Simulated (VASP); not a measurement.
# TiAl16O24 (a cell with a defect): single point with PBE

TiAl16O24 (a cell with a defect):

```
CELL_PARAMETERS angstrom
2.40394 1.38792 4.37421
-4.80788 2.77583 8.74841
0.00000 -5.55167 8.74841
ATOMIC_POSITIONS crystal
Al 0.63533 0.31435 0.33713
Al 0.84832 0.42575 0.43015
Al 0.14422 0.07304 0.07318
Al 0.36207 0.16176 0.18422
Al 0.65750 0.30769 0.80665
Al 0.82573 0.40979 0.90783
Al 0.14630 0.07099 0.57282
Al 0.35475 0.17404 0.67325
Al 0.64393 0.82592 0.32503
Al 0.85243 0.92896 0.42542
Al 0.17294 0.59015 0.09040
Al 0.34122 0.69221 0.19158
Al 0.63662 0.83820 0.81403
Al 0.85455 0.92688 0.92509
Al 0.15035 0.57423 0.56809
Al 0.36331 0.68560 0.66114
O 0.44303 0.02487 0.37769
O 0.94685 0.12945 0.27254
O 0.07713 0.37643 0.21234
O 0.74374 0.21716 0.02054
O 0.24236 0.27745 0.47192
O 0.57415 0.46181 0.12507
O 0.44509 0.02885 0.87391
O 0.95544 0.11679 0.77322
O 0.04389 0.37631 0.71212
O 0.74879 0.22334 0.52585
O 0.24093 0.28403 0.95982
O 0.53990 0.47427 0.62598
O 0.45884 0.52567 0.37226
O 0.95470 0.62366 0.28613
O 0.04333 0.88313 0.22503
O 0.75779 0.71593 0.03840
O 0.24991 0.77663 0.47239
O 0.55363 0.97111 0.12435
O 0.42456 0.53817 0.87319
O 0.92162 0.62351 0.78588
O 0.05188 0.87050 0.72569
O 0.75630 0.72251 0.52635
O 0.25500 0.78277 0.97771
O 0.55571 0.97510 0.62055
Ti 0.99937 0.49997 0.99910
```

* Program: VASP 6.6.1
* Task: single point
* Functional: PBE
* Potentials or basis: VASP PAW PBE potentials, release 64 (Al, O, Ti_sv)
* Cutoff: 520 eV
* k mesh: 1 × 1 × 1, shifted
* Occupations: fermi-dirac, width 0.01 eV
* Spin: no spin polarisation
* Dipole correction: no
* Charge: 3
* Further INCAR settings: LREAL = Auto; ALGO = Normal; EDIFF = 1e-06; NBANDS = 128; NELECT = 201.0

| Property | Result |
| --- | --- |
| Largest force | 0.062 eV/Å |

Forces in eV/Å, atoms in the order of the input:
```
Al  -0.007  0.004 -0.008
Al   0.010 -0.008  0.011
Al   0.000  0.006 -0.007
Al   0.007  0.001  0.003
Al   0.003 -0.006  0.000
Al  -0.004  0.003  0.018
Al  -0.007  0.000 -0.004
Al   0.001  0.004  0.012
Al   0.002 -0.002 -0.013
Al   0.004 -0.002  0.006
Al   0.005 -0.004 -0.014
Al  -0.005  0.008  0.002
Al  -0.006  0.000  0.000
Al   0.001 -0.003  0.003
Al  -0.005  0.007 -0.012
Al   0.010 -0.005  0.009
O   -0.005 -0.006  0.002
O   -0.008 -0.004  0.000
O    0.021 -0.044  0.036
O   -0.010 -0.013 -0.004
O   -0.006  0.001 -0.004
O   -0.017 -0.041 -0.023
O    0.002 -0.005  0.002
O    0.005 -0.001 -0.006
O    0.010  0.008  0.004
O    0.008 -0.007 -0.002
O    0.042 -0.001 -0.030
O   -0.004 -0.004 -0.003
O    0.000  0.003  0.002
O   -0.004 -0.005 -0.002
O   -0.005  0.001  0.006
O   -0.041 -0.001  0.028
O   -0.006  0.005 -0.002
O   -0.002  0.005 -0.004
O    0.015  0.039  0.020
O   -0.024  0.045 -0.036
O    0.005  0.005 -0.002
O    0.004  0.001  0.002
O    0.009  0.011  0.002
O    0.005  0.005 -0.003
Ti  -0.002 -0.001  0.012
```

Levels at points of the mesh, in eV from the Fermi level:
| k point | band 98 | band 99 | band 100 | band 101 | band 102 | band 103 | band 104 | band 105 |
| --- | --- | --- | --- | --- | --- | --- | --- | --- |
| (0.25, 0.25, 0.25) | -3.88 | -3.76 | -3.66 | 0.00 | 0.45 | 0.52 | 2.91 | 3.29 |

Run time: 3.8 min on 1 thread of Intel(R) Xeon(R) Processor (Emerald Rapids), with other jobs on the host, peak memory 0.55 GiB.

Caveat: the k points lie up to 1.22 Å⁻¹ apart, too coarse for converged energies and pressures of a metal; the cell carries a net charge on a neutralising background, which shifts energy and pressure; the cell is charged against a uniform background, so pressure and absolute levels hang on convention; an odd number of electrons without spin polarisation forces a metal; a magnetic or distorted state may lie lower; semilocal functionals often make such compounds metallic where correlation or magnetic order opens a gap, which also shifts bond lengths.
